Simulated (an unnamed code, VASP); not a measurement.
# Ni: VASP beside the unnamed code

File POSCAR:

```
Ni
1.0
    0.0000000000      1.7620986706      1.7620986706
    1.7620986706      0.0000000000      1.7620986706
    1.7620986706      1.7620986706      0.0000000000
Ni
1
Direct
    0.0000000000      0.0000000000      0.0000000000
```

Contents of INCAR.step1:

```
PREC = Accurate
ENCUT = 520
ISMEAR = 0
SIGMA = 0.05
LREAL = False
LASPH = True
NELM = 150
ISPIN = 2
MAGMOM = 0.91
LMAXMIX = 4
NBANDS = 15
GGA = PE
ALGO = Normal
EDIFF = 1E-4
LWAVE = True
LCHARG = False
```

Contents of INCAR.step2:

```
PREC = Accurate
ENCUT = 520
EDIFF = 1E-6
ISMEAR = 0
SIGMA = 0.05
LREAL = False
LASPH = True
NELM = 150
ALGO = Normal
ISIF = 2
LWAVE = False
LCHARG = True
ISPIN = 2
MAGMOM = 0.91
LORBIT = 11
LMAXMIX = 4
METAGGA = R2SCAN
LMIXTAU = True
LELF = True
LVHAR = True
NBANDS = 15
ISTART = 1
```

Contents of KPOINTS:

```
regular mesh
0
Gamma
  22 22 22
```

Input for the unnamed code:

```yaml
crystal:
  lattice:
    - [0.0, 1.7620986706, 1.7620986706]
    - [1.7620986706, 0.0, 1.7620986706]
    - [1.7620986706, 1.7620986706, 0.0]
  atoms:
    - { symbol: Ni, position: [0.0, 0.0, 0.0], spin: 0.91 }
basis:
  ecutwfc: 500
  ecutrho_ratio: 4
kpoints:
  mp_grid: { grid: [22, 22, 22] }
hamiltonian:
  xc: r2scan
scf:
  occupations: { method: gaussian, width: 0.05 }
output:
  forces: true
  stress: true
  eigenvalues: true
  populations: true
magnetization:
  spin_polarized: true
```

Alike in both runs: task single point; functional r2SCAN; k mesh 22 × 22 × 22; occupations gaussian, width 0.05 eV; collinear spin.

```csv
,VASP,unnamed code
version,VASP 6.6.1,unnamed code
potentials or method,"VASP PAW PBE potentials, release 64 (Ni)","scalar-relativistic, plane waves, PAW"
plane-wave cutoff (eV),520,500
valence electrons in the cell,10,18
```

```tsv
	VASP	unnamed code	unnamed code less VASP
gap on the k mesh at the Fermi level (eV)	none	none	-
pressure (GPa)	-7.3	-7.7	-0.45
net moment per atom (μB)	0.75	0.77	+0.020
size of the moment on the site where the two differ most (μB)	0.78	0.84	+0.065
```

VASP's potentials were made for PBE, not for r2SCAN. Site moments also hang on the region over which each program counts them. A gap of «none» marks a metal or a gap that the smearing closes. The functional is the same, so the differences come from potentials, cutoffs and numerics. VASP's potentials hold 10 valence electrons a cell and the unnamed code's 18, so a difference there can come from the potentials and not from the codes. The unnamed code's warnings: stability check not made.

Cost of the runs:

- unnamed code: 14 s of wall time on 1 thread of an Intel Xeon 6975P-C (Granite Rapids), started by `dft run input.yaml --threads 1 --pin off --max-ram 2560MiB --backend cpu --events-out ev --progress --plain --runs-dir out`.

Each run was timed once on a shared host, so it is rough. A time includes anything else that the run computed. The unnamed code was a development build.
